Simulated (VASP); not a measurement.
# Li3Tm (Im-3m) in VASP: single point with PBE

Aim: the single point of Li3Tm with PBE.

Everything below comes from runs of VASP 6.6.1. Logs are shortened: lines on timing, memory, paths and dates and some standing lists are left out, and cuts for length are marked.

### Step 1. The cell of the first run

Symmetry: Im-3m, No. 229, cubic system. Conventional cell: a = 5.640 Å, b = 5.640 Å, c = 5.640 Å, α = 90.00°, β = 90.00°, γ = 90.00°. Within 3.7 Å of Li (site symmetry 4/mmm) lie 4 Li at 2.82 Å and 2 Tm at 2.82 Å. Within 3.7 Å of Tm (site symmetry m-3m) lie 6 Li at 2.82 Å.

The cell was generated, and may not be a known phase.

### Step 2. Single point, PBE

File INCAR:

```
  PREC = Accurate
  ENCUT = 1000
  EDIFF = 1E-6
  ISMEAR = 0
  SIGMA = 0.1
  LREAL = False
  LASPH = True
  NELM = 300
  ALGO = All
  ISIF = 2
  LWAVE = False
  LCHARG = False
  GGA = PE
  NBANDS = 24
  GGA_COMPAT = False
  LMAXMIX = 6
  ISEARCH = 1
  KPAR = 4
```

File KPOINTS:

```
regular mesh
0
Gamma
  12 12 12
```

File POSCAR:

```
Li3Tm
1.0
   -2.8199326921      2.8199326921      2.8199326921
    2.8199326921     -2.8199326921      2.8199326921
    2.8199326921      2.8199326921     -2.8199326921
Li Tm
3 1
Direct
    0.0000000000      0.5000000000      0.5000000000
    0.5000000000      0.0000000000      0.5000000000
    0.5000000000      0.5000000000      0.0000000000
    0.0000000000      0.0000000000      0.0000000000
```

Potentials or basis: VASP PAW PBE potentials, release 64 (Li_sv, Tm).

The run is started by

```sh
cat potpaw_PBE.64/Li_sv/POTCAR potpaw_PBE.64/Tm/POTCAR > POTCAR
mpirun -np 4 vasp_std > vasp.out
```

OUTCAR:

```text
PREC = Accurate
   ENCUT = 1000
   EDIFF = 1E-6
   ISMEAR = 0
   LREAL = False
   LASPH = True
   NELM = 300
   ISIF = 2
   GGA = PE

 ion  position               nearest neighbor table
   1  0.000  0.500  0.500-   4 2.82   4 2.82
   2  0.500  0.000  0.500-   4 2.82   4 2.82
   3  0.500  0.500  0.000-   4 2.82   4 2.82
   4  0.000  0.000  0.000-   1 2.82   2 2.82   3 2.82   1 2.82   2 2.82   3 2.82

  LATTYP: Found a body centered cubic cell.
 ALAT       =     5.6398653842

  Lattice vectors:

 A1 = (  -2.8199326921,   2.8199326921,   2.8199326921)
 A2 = (   2.8199326921,  -2.8199326921,   2.8199326921)
 A3 = (   2.8199326921,   2.8199326921,  -2.8199326921)

Analysis of symmetry for initial positions (statically):
=====================================================================
 Subroutine PRICEL returns:
 Original cell was already a primitive cell.

 Routine SETGRP: Setting up the symmetry group for a
 body centered cubic supercell.

 Subroutine GETGRP returns: Found 48 space group operations
 (whereof 48 operations were pure point group operations)
 out of a pool of 48 trial point group operations.

The static configuration has the point symmetry O_h .

Analysis of symmetry for dynamics (positions and initial velocities):
=====================================================================
 Subroutine PRICEL returns:
 Original cell was already a primitive cell.

 Routine SETGRP: Setting up the symmetry group for a
 body centered cubic supercell.

 Subroutine GETGRP returns: Found 48 space group operations
 (whereof 48 operations were pure point group operations)
 out of a pool of 48 trial point group operations.

The dynamic configuration has the point symmetry O_h .

 Subroutine INISYM returns: Found 48 space group operations
 (whereof 48 operations are pure point group operations),
 and found     1 'primitive' translations

----------------------------------------------------------------------------------------

                                     Primitive cell

  volume of cell :      89.6966

  direct lattice vectors                    reciprocal lattice vectors
    -2.819932692  2.819932692  2.819932692     0.000000000  0.177309197  0.177309197
     2.819932692 -2.819932692  2.819932692     0.177309197  0.000000000  0.177309197
     2.819932692  2.819932692 -2.819932692     0.177309197  0.177309197  0.000000000

  length of vectors
     4.884266697  4.884266697  4.884266697     0.250753071  0.250753071  0.250753071

  position of ions in fractional coordinates (direct lattice)
     0.000000000  0.500000000  0.500000000
     0.500000000  0.000000000  0.500000000
     0.500000000  0.500000000  0.000000000
     0.000000000  0.000000000  0.000000000

  ion indices of the primitive-cell ions
   primitive index   ion index
                 1           1
                 2           2
                 3           3
                 4           4

----------------------------------------------------------------------------------------

 KPOINTS: regular mesh

Automatic generation of k-mesh.
 Grid dimensions read from file:
 generate k-points for:   12   12   12

 Generating k-lattice:

  Cartesian coordinates                     Fractional coordinates (reciprocal lattice)
     0.000000000  0.014775766  0.014775766     0.083333333  0.000000000  0.000000000
     0.014775766  0.000000000  0.014775766     0.000000000  0.083333333  0.000000000
     0.014775766  0.014775766  0.000000000     0.000000000  0.000000000  0.083333333

  Length of vectors
     0.020896089  0.020896089  0.020896089

  Shift w.r.t. Gamma in fractional coordinates (k-lattice)
     0.000000000  0.000000000  0.000000000

 Subroutine IBZKPT returns following result:
 ===========================================

 Found     72 irreducible k-points:

 Following reciprocal coordinates:
            Coordinates               Weight
  0.000000  0.000000  0.000000      1.000000
  0.083333  0.000000  0.000000     12.000000
  0.166667  0.000000  0.000000     12.000000
  0.250000  0.000000  0.000000     12.000000
  0.333333  0.000000  0.000000     12.000000
  0.416667  0.000000  0.000000     12.000000
[... 16 lines left out ...]
  0.333333  0.083333  0.083333     24.000000
  0.416667  0.083333  0.083333     12.000000
 [... further k-points ...]
   k-points           NKPTS =     72   k-points in BZ     NKDIM =     72   number of bands    NBANDS=     24
   number of dos      NEDOS =    301   number of ions     NIONS =      4
   total plane-waves  NPLWV = 125000
   dimension x,y,z NGX =    50 NGY =   50 NGZ =   50
   dimension x,y,z NGXF=   100 NGYF=  100 NGZF=  100
   ions per type =               3   1
   NGX,Y,Z   is equivalent  to a cutoff of  17.02, 17.02, 17.02 a.u.
   NGXF,Y,Z  is equivalent  to a cutoff of  34.04, 34.04, 34.04 a.u.
 SYSTEM =  unknown system
   PREC   = accura    normal or accurate (medium, high low for compatibility)
   ISTART =      0    job   : 0-new  1-cont  2-samecut
   ICHARG =      2    charge: 1-file 2-atom 10-const
   ISPIN  =      1    spin polarized calculation?
   LNONCOLLINEAR =      F non collinear calculations
   LSORBIT =      F    spin-orbit coupling
   LASPH  =      T    aspherical Exc in radial PAW
   ENCUT  = 1000.0 eV  73.50 Ry    8.57 a.u.  12.59 12.59 12.59*2*pi/ulx,y,z
   NELM   =    300;   NELMIN=  2; NELMDL= -5     # of ELM steps
   EDIFF  = 0.1E-05   stopping-criterion for ELM
   LREAL  =      F    real-space projection
   EDIFFG = 0.1E-04   stopping-criterion for IOM
   NSW    =      0    number of steps for IOM
   IBRION =     -1    ionic relax: 0-MD 1-quasi-New 2-CG
   NFREE  =      0    steps in history (QN), initial steepest desc. (CG)
   ISIF   =      2    stress and relaxation
   ISYM   =      2    0-nonsym 1-usesym 2-fastsym
   POTIM  = 0.5000    time-step for ionic-motion
   TEBEG  =    0.0;   TEEND  =   0.0 temperature during run
   PSTRESS=    0.0 pullay stress
   NELECT =      32.0000    total number of electrons
   NUPDOWN=      -1.0000    fix difference up-down
   EMIN   =  10.00;   EMAX   =-10.00  energy-range for DOS
   EFERMI =   0.00;   METHOD = LEGACY
   ISMEAR =     0;   SIGMA  =   0.10  broadening in eV -4-tet -1-fermi 0-gaus
   EFERMI_NEDOS =   21; number of points for ismear=-14 and -15
   IALGO  =     58    algorithm
   IMIX   =      4    mixing-type and parameters
     AMIX     =   0.40;   BMIX     =  1.00
     AMIX_MAG =   1.60;   BMIX_MAG =  1.00
  volume/ion in A,a.u.               =      22.42       151.33
  Fermi-wavevector in a.u.,A,eV,Ry     =   1.161091  2.194143 18.342439  1.348131
  Thomas-Fermi vector in A             =   2.297666
   LORBIT       =      0    0 simple, 1 ext, 2 COOP (PROOUT), +10 PAW based schemes
   GGA     = PE    functional components
   LHFCALC =     F    Hartree Fock is set to
   AEXX    =    0.0000 exact exchange contribution
   IVDW    =     0    specifies the selected vdW correction
   LEPSILON=     F    determine dielectric tensor
   LRPA    =     F    only Hartree local field effects (RPA)
 non-spin polarized calculation
 Gauss-broadening in eV      SIGMA  =   0.10
  energy-cutoff  :     1000.00
  volume of cell :       89.70
 maximum number of plane-waves:      6506
   NGX = 25   NGY = 25   NGZ = 25

 number of electron      31.9999993 magnetization

 Free energy of the ion-electron system (eV)
  ---------------------------------------------------
  ext. energy  EPLUGINS =         0.00000000
  ---------------------------------------------------
  free energy    TOTEN  =        -8.11389500 eV

  energy without entropy =       -7.98778644  energy(sigma->0) =       -8.05084072

 E-fermi :   1.1317     XC(G=0):  -8.1826

 val. band max:        1.1277058398   @ k =   0.5000   0.0000   0.0000
 cond. band min:       1.1419464519   @ k =  -0.4167   0.4167   0.1667
 fundamental gap:      0.0142406121
 Fermi energy:         1.1317281193

 k-point     1 :       0.0000    0.0000    0.0000
  band No.  band energies     occupation
      1     -48.9277      2.00000
      2     -45.3666      2.00000
      3     -45.3448      2.00000
      4     -45.3448      2.00000
      5     -22.3822      2.00000
      6     -22.3822      2.00000
[... 16 lines left out ...]
     23       4.0438      0.00000
     24       5.5760      0.00000

 k-point     2 :       0.0833    0.0000    0.0000
  band No.  band energies     occupation
      1     -48.9277      2.00000
      2     -45.3662      2.00000
      3     -45.3452      2.00000
      4     -45.3449      2.00000
      5     -22.3828      2.00000
      6     -22.3826      2.00000
[... 16 lines left out ...]
     23       4.6726      0.00000
     24       5.4342      0.00000

 k-point     3 :       0.1667    0.0000    0.0000
  band No.  band energies     occupation
      1     -48.9276      2.00000
      2     -45.3653      2.00000
      3     -45.3461      2.00000
      4     -45.3449      2.00000
      5     -22.3846      2.00000
      6     -22.3835      2.00000
[... 16 lines left out ...]
     23       5.0239      0.00000
     24       5.5342      0.00000

 k-point     4 :       0.2500    0.0000    0.0000
  band No.  band energies     occupation
      1     -48.9275      2.00000
      2     -45.3639      2.00000
      3     -45.3476      2.00000
      4     -45.3450      2.00000
      5     -22.3869      2.00000
      6     -22.3848      2.00000
[... 16 lines left out ...]
     23       5.4403      0.00000
     24       5.8553      0.00000

 k-point     5 :       0.3333    0.0000    0.0000
  band No.  band energies     occupation
      1     -48.9274      2.00000
      2     -45.3622      2.00000
      3     -45.3495      2.00000
      4     -45.3450      2.00000
      5     -22.3893      2.00000
      6     -22.3861      2.00000
[... 451 lines left out ...]
 k-point    22 :       0.2500    0.0833    0.0833
  band No.  band energies     occupation
      1     -48.9273      2.00000
      2     -45.3614      2.00000
      3     -45.3493      2.00000
      4     -45.3460      2.00000
      5     -22.3898      2.00000
      6     -22.3846      2.00000
[... 16 lines left out ...]
     23       5.5235      0.00000
     24       6.1267      0.00000

 k-point    23 :       0.3333    0.0833    0.0833
  band No.  band energies     occupation
      1     -48.9272      2.00000
      2     -45.3596      2.00000
      3     -45.3512      2.00000
      4     -45.3461      2.00000
      5     -22.3905      2.00000
      6     -22.3861      2.00000
[... 16 lines left out ...]
     23       5.3744      0.00000
     24       6.7458      0.00000

 k-point    24 :       0.4167    0.0833    0.0833
  band No.  band energies     occupation
      1     -48.9272      2.00000
      2     -45.3587      2.00000
      3     -45.3522      2.00000
      4     -45.3461      2.00000
      5     -22.3907      2.00000
      6     -22.3867      2.00000
[... 16 lines left out ...]
     23       5.1532      0.00000
     24       7.2695      0.00000

 [... further k-points ...]

------------------------ aborting loop because EDIFF is reached ----------------------------------------

  FORCE on cell =-STRESS in cart. coord.  units (eV):
  Direction    XX          YY          ZZ          XY          YZ          ZX
  --------------------------------------------------------------------------------------
  -------------------------------------------------------------------------------------
  Total        1.2337702      1.2337702      1.2337702      0.0000000      0.0000000     -0.0000000
  in kB       22.0378207     22.0378207     22.0378207      0.0000000      0.0000000     -0.0000000
  external PRESSURE =      22.0378207 kB  Pullay stress =       0.0000000 kB

 VOLUME and BASIS-vectors are now :
 -----------------------------------------------------------------------------
  energy-cutoff  :     1000.00
  volume of cell :       89.70
      direct lattice vectors                 reciprocal lattice vectors
    -2.819932692  2.819932692  2.819932692     0.000000000  0.177309197  0.177309197
     2.819932692 -2.819932692  2.819932692     0.177309197  0.000000000  0.177309197
     2.819932692  2.819932692 -2.819932692     0.177309197  0.177309197  0.000000000

 POSITION                                       TOTAL-FORCE (eV/Angst)
 -----------------------------------------------------------------------------------
      2.81993      0.00000      0.00000        -0.000000     -0.000000      0.000000
      0.00000      2.81993      0.00000         0.000000      0.000000     -0.000000
      0.00000      0.00000      2.81993        -0.000000      0.000000     -0.000000
      0.00000      0.00000      0.00000        -0.000000     -0.000000      0.000000
 -----------------------------------------------------------------------------------
    total drift:                                0.000000      0.000000     -0.000000

  FREE ENERGIE OF THE ION-ELECTRON SYSTEM (eV)
  ---------------------------------------------------
  free  energy   TOTEN  =        -8.1138950029 eV

  energy  without entropy=       -7.9878054975  energy(sigma->0) =       -8.05085025
```

It took 6.6 min on 4 MPI ranks of Intel Xeon 6975P-C (Granite Rapids), shared host; peak memory 1 GiB.

Results:

* Free energy: -8.1139 eV
* Pressure: 2.2 GPa
* Band gap on the k mesh: zero (bands 16 and 17 overlap by 1.83 eV)

Levels at points of the mesh, in eV from the Fermi level:
```csv
k point,band 15,band 16,band 17,band 18,band 19,band 20
"(0.00, 0.00, 0.00)",-0.09,1.73,1.82,1.90,2.76,2.76
"(0.50, 0.00, 0.00)",-0.10,-0.08,0.00,1.16,1.82,2.52
"(0.50, 0.50, 0.50)",-0.04,-0.04,-0.04,0.03,0.03,1.38
```

Caveat: spin-orbit coupling is left out, which moves the levels of the heavy elements; semilocal functionals describe open f shells poorly, which spoils levels, moments and volumes.
